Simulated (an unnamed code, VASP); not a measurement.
**Sc3As: VASP beside the unnamed code**

Contents of INCAR:

```
SYSTEM = Sc3As
ALGO = Fast
EDIFF = 1E-6
EDIFFG = -0.04
ENCUT = 600
GGA = PE
IBRION = 2
ISIF = 3
ISMEAR = 0
LASPH = .TRUE.
LCHARG = .FALSE.
LREAL = .FALSE.
LWAVE = .FALSE.
NELM = 100
NSW = 90
PREC = Accurate
SIGMA = 0.1
```

Contents of KPOINTS:

```
k-points
0
G
  6 6 6
  0 0 0
```

POSCAR

```
Sc3As
1.0
   -1.9278696861      2.1938772651      4.9321756932
    1.9278696861     -2.1938772651      4.9321756932
    1.9278696861      2.1938772651     -4.9321756932
Sc As
3 1
Direct
    0.2739846372      0.7739846372      0.5000000000
    0.7260153628      0.2260153628      0.5000000000
    0.0000000000      0.0000000000      0.0000000000
    0.5000000000      0.5000000000      0.0000000000
```

Input for the unnamed code:

```yaml
crystal:
  lattice:
    - [-1.9278696861, 2.1938772651, 4.9321756932]
    - [1.9278696861, -2.1938772651, 4.9321756932]
    - [1.9278696861, 2.1938772651, -4.9321756932]
  atoms:
    - { symbol: Sc, position: [0.2739846372, 0.7739846372, 0.5] }
    - { symbol: Sc, position: [0.7260153628, 0.2260153628, 0.5] }
    - { symbol: Sc, position: [0.0, 0.0, 0.0] }
    - { symbol: As, position: [0.5, 0.5, 0.0] }
basis:
  ecutwfc: 420
kpoints:
  mp_grid: { grid: [6, 6, 6] }
hamiltonian:
  xc: pbe
scf:
  occupations: { method: gaussian, width: 0.1 }
  lower_state_search: "off"
output:
  forces: true
  stress: true
  eigenvalues: true
relax:
  adjacent_minimum: "off"
  f_tol: 0.04
  max_steps: 70
  cell: { stress_tol: 0.4 }
```

Change from the starting cell: the structure that the rattled cell fell into.

Alike in both runs: task relaxation of cell and atoms; functional PBE; k mesh 6 × 6 × 6; occupations gaussian, width 0.1 eV; no spin polarisation.

|  | VASP | unnamed code |
| --- | --- | --- |
| version | VASP 6.6.1 | unnamed code |
| potentials or method | VASP PAW PBE potentials, release 64 (Sc_sv, As) | scalar-relativistic, plane waves, PAW |
| plane-wave cutoff (eV) | 600 | 420 |
| valence electrons in the cell | 38 | 48 |

```csv
,VASP,unnamed code,unnamed code less VASP
"gap on the k mesh at the Fermi level, each at its own relaxed structure (eV)",none,none,-
relaxed volume (Å³/atom),21.44,21.45,+0.010
relaxed length of the cell vector where the two differ most in proportion (Å),5.919,5.913,-0.0055
```

A gap of «none» marks a metal or a gap that the smearing closes. VASP's potentials hold 38 valence electrons a cell and the unnamed code's 48, so a difference there can come from the potentials and not from the codes.

The k mesh is coarse, so the values compare programs but aren't converged.

Run times:

|  | VASP | unnamed code |
| --- | --- | --- |
| wall time | not given | 24 s |
| run on | 1 core | 1 thread |
| processor | Intel Xeon Platinum 8488C (Sapphire Rapids) | Intel Xeon 6975P-C (Granite Rapids) |
| launch command | `mpirun -np 1 vasp_std > vasp.out` | `dft run input.yaml --threads 1 --pin off --max-ram 2560MiB --backend cpu --events-out ev --progress --plain --runs-dir out` |

Each run was timed once on a host shared with other jobs, which can slow it. The unnamed code's time covers its whole relaxation, of 6 steps. The unnamed code was a development build.
